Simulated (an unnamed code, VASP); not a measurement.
**RbNa2 in VASP and in the unnamed code**

```xyz
3
Lattice="2.2667 1.3087 9.4291 -2.2667 1.3087 9.4291 0.0000 -2.6174 9.4291" Properties=species:S:1:pos:R:3 pbc="T T T"
Rb    0.0000    0.0000    0.0000
Na    0.0000    0.0000    5.9515
Na    0.0000    0.0000   22.3358
```

Change from the starting cell: species swapped into the Dy2C type (R-3m, No. 166).

Alike in both runs: functional PBE; k mesh 6 × 6 × 6; occupations gaussian, width 0.1 eV; no spin polarisation.

The unnamed code relaxed the structure, and its values are those at the end. VASP's run is a single point on that final structure, the one shown.

|  | VASP | unnamed code |
| --- | --- | --- |
| version | VASP 6.6.1 | unnamed code |
| potentials or method | VASP PAW PBE potentials, release 64 (Rb_sv, Na_pv) | scalar-relativistic, plane waves, PAW |
| plane-wave cutoff (eV) | 520 | 420 |
| valence electrons in the cell | 23 | 27 |

|  | VASP | unnamed code | unnamed code less VASP |
| --- | --- | --- | --- |
| gap on the k mesh at the Fermi level (eV) | none | none | - |
| pressure (GPa) | -0.1 | -0.1 | 0.00 |

A gap of «none» marks a metal or a gap that the smearing closes. With one functional, cell and mesh, what is left measures potentials, basis and numerics. VASP's potentials hold 23 valence electrons a cell and the unnamed code's 27, so a difference there can come from the potentials and not from the codes.

Cost of the runs:

|  | VASP | unnamed code |
| --- | --- | --- |
| wall time | not given | 110 s |
| run on | 1 core | 1 thread |
| processor | Intel Xeon 6975P-C (Granite Rapids) | Arm Neoverse N1 |
| launch command | `mpirun -np 1 vasp_std > vasp.out` | `dft run input.yaml --threads 1 --pin off --max-ram 2560MiB --backend cpu --events-out ev --progress --plain --runs-dir out` |

Each run was timed once on a host shared with other jobs, which can slow it. The unnamed code's time covers its whole relaxation, of 15 steps. The unnamed code was a development build.
